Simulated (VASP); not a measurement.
Runs of VASP 6.6.1 on GaN. The structure is that of space group R3m (No. 160), or close to it. The cells are those of the table. 

```csv
cell,gap on the mesh (eV),pressure (GPa),largest force (eV/Å)
"a = 2.950 Å, angles 75.3°, 2 atoms",0.36,36.9,10.88
"a = 2.865 Å, 2 atoms",none,183.3,61.64
"a = 3.304 Å, angles 56.6°, 2 atoms",1.29,1.6,0.41
"a = 4.051 Å, angles 38.9°, 2 atoms",none,45.3,(a)
"a = 3.442 Å, angles 52.2°, 2 atoms",0.39,(b),0.44
```

Alike in all rows: task single point; level PBE; potentials or basis VASP PAW PBE potentials, release 64 (Ga_d, N); no spin polarisation; k mesh 12 × 12 × 12; cutoff (eV) 520; smearing gaussian 0.05 eV.

Fill in the values left out.

(a) 0.79; (b) 7.8.

Caveats: forces of over 1 eV/Å act on the atoms, so gaps and moduli don't describe the material at rest (some runs).

A k mesh can miss the band edges, and the runs leave out spin-orbit coupling on Ga.

A gap of «none» marks levels without a gap at the run's occupations.

Time and hardware: 5 timed runs behind this (PBE single point; inputs of 2 atoms) took 46 s to 2.6 min of wall time each (median 96 s), on one MPI rank of Intel Xeon Platinum 8259CL (Skylake/Cascade Lake). Launch command: `mpirun -np 1 vasp_std > vasp.out`. The hosts were shared with other jobs.
